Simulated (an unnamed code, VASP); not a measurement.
## CsSnI3 in VASP and in the unnamed code

```
Cs Sn I
1.0
     6.24140    0.04275    0.00000
     0.04275    6.24140    0.00000
     0.00000    0.00000    6.24140
Cs Sn I
1 1 3
Direct
  0.00000 0.00000 0.00000
  0.50000 0.50000 0.50000
  0.00000 0.50000 0.50000
  0.50000 0.00000 0.50000
  0.50000 0.50000 0.00000
```

Change from the starting cell: shear_xy strain +1.4%.

Alike in both runs: task single point; functional HSE06; k mesh 2 × 2 × 2; no spin polarisation.

```csv
,VASP,unnamed code
version,VASP 6.6.1,unnamed code
potentials or method,"VASP PAW PBE potentials, release 64 (Cs_sv, Sn_d, I)","plane waves, PAW"
plane-wave cutoff (eV),520,420
occupations,"gaussian, width 0.01 eV",fixed
valence electrons in the cell,44,74
```

The unnamed code gave:

* gap on the k mesh at the Fermi level (eV): 0.83
* pressure (GPa): 1.4
* traceless stress, the component that is largest in VASP (GPa): -0.05

**Question.** Which values does VASP return?

**Answer.** gap on the k mesh at the Fermi level (eV): 0.84; pressure (GPa): 1.4; traceless stress, the component that is largest in VASP (GPa): -0.05.

VASP's potentials hold 44 valence electrons a cell and the unnamed code's 74, so a difference there can come from the potentials and not from the codes. The unnamed code's warnings: stress exchange threshold loose, stress scf threshold loose.

The k mesh is coarse, so the values compare programs but aren't converged. Spin-orbit coupling is off throughout.

How long it took:

|  | VASP | unnamed code |
| --- | --- | --- |
| wall time | not given | 39 s |
| run on | 1 core | 4 threads |
| processor | Intel Xeon Platinum 8375C (Ice Lake) | Arm Neoverse V1 |
| launch command | `mpirun -np 1 vasp_std > vasp.out` | `dft run input.yaml --threads 4 --pin off --max-ram 4608MiB --backend cpu --events-out ev --progress --plain --runs-dir out` |

Each time is that of a single run on a host shared with other jobs, which can slow it. A time includes anything else that the run computed. The unnamed code was a development build. These times show the scale of the cost.
